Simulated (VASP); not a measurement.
Write the native input for VASP 6.6.1 that does the following.

```yaml
Task: single point
Functional: LDA
Potentials_or_basis: VASP PAW LDA potentials, release 64 (Pd)
Cutoff: 520 eV
k_mesh: 3 × 3 × 1
Occupations: fermi-dirac, width 0.1 eV
Spin: no spin polarisation
Dipole_correction: no
Further_INCAR_settings: ALGO = Normal; EDIFF = 1e-06; NBANDS = 72
```

The structure of Pd lies in POSCAR:

```
Pd
1.0
    5.5012910000      0.0000000000      0.0000000000
    2.7506450000      4.7642580000      0.0000000000
    0.0000000000      0.0000000000     16.4917850000
Pd
12
Direct
    0.1666670592      0.1666576411      0.0606362501
    0.6666769660      0.1666576411      0.0606362501
    0.1666555179      0.6666725438      0.0606362501
    0.6666654247      0.6666725438      0.0606362501
   -0.1747975090      0.4009648512      0.1871719768
    0.3532472421      0.3513663618      0.1940056822
   -0.1776766222      0.8661789517      0.1920956403
    0.3259411849      0.8897922824      0.1892942456
    0.0471477492      0.1113289834      0.3193953838
    0.5443312287      0.0938236342      0.3394720462
    0.0194240529      0.6258687082      0.3306555355
    0.5238374757      0.5814336671      0.3149446831
```

These files were run (other wordings do the same):

INCAR

```
ALGO = Normal
EDIFF = 1E-6
ENCUT = 520
GGA = CA
ISIF = 2
ISMEAR = -1
LASPH = True
LCHARG = False
LREAL = False
LWAVE = False
NBANDS = 72
NELM = 60
PREC = Accurate
SIGMA = 0.1
```

KPOINTS

```
k-points
0
Gamma
  3 3 1
```

Potentials or basis: VASP PAW LDA potentials, release 64 (Pd).

Command:

```bash
$ cat potpaw_LDA.64/Pd/POTCAR > POTCAR
$ mpirun -np 1 vasp_std > vasp.out
```

It gave:

- Largest force: 1.855 eV/Å
- Band gap on the k mesh: zero (bands 60 and 61 overlap by 0.38 eV)

Caveat: the k points lie up to 0.44 Å⁻¹ apart; there is no dipole correction, which matters where the two faces differ.

It took 5.6 min on 1 thread of Intel(R) Xeon(R) Platinum 8488C (Sapphire Rapids) (shared host), peak memory 0.42 GiB.
